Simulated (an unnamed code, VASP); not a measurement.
## HfTa: VASP beside the unnamed code

```
CELL_PARAMETERS angstrom
2.54753 -5.29709 0.00000
2.54753 5.29709 0.00000
0.00000 0.00000 3.08666
ATOMIC_POSITIONS crystal
Hf 0.62258 0.37742 0.75000
Hf 0.37742 0.62258 0.25000
Ta 0.89189 0.10811 0.75000
Ta 0.10811 0.89189 0.25000
```

Alike in both runs: task relaxation of cell and atoms; functional PBE; k mesh 4 × 4 × 6; occupations gaussian, width 0.1 eV; no spin polarisation.

```csv
,VASP,unnamed code
version,VASP 6.6.1,unnamed code
potentials or method,"VASP PAW PBE potentials, release 64 (Hf_pv, Ta_pv)","scalar-relativistic, plane waves, PAW"
plane-wave cutoff (eV),600,420
valence electrons in the cell,42,78
```

The unnamed code gave:

| Quantity | Value |
| --- | --- |
| gap on the k mesh at the Fermi level, each at its own relaxed structure (eV) | none |
| relaxed volume (Å³/atom) | 20.99 |
| relaxed length of the cell vector where the two differ most in proportion (Å) | 5.815 |

Question: What did VASP give for the same quantities?

Answer: gap on the k mesh at the Fermi level, each at its own relaxed structure (eV): none; relaxed volume (Å³/atom): 20.95; relaxed length of the cell vector where the two differ most in proportion (Å): 5.809.

A gap of «none» marks a metal or a gap that the smearing closes. VASP's potentials hold 42 valence electrons a cell and the unnamed code's 78, so a difference there can come from the potentials and not from the codes.

Neither program's run includes spin-orbit coupling.
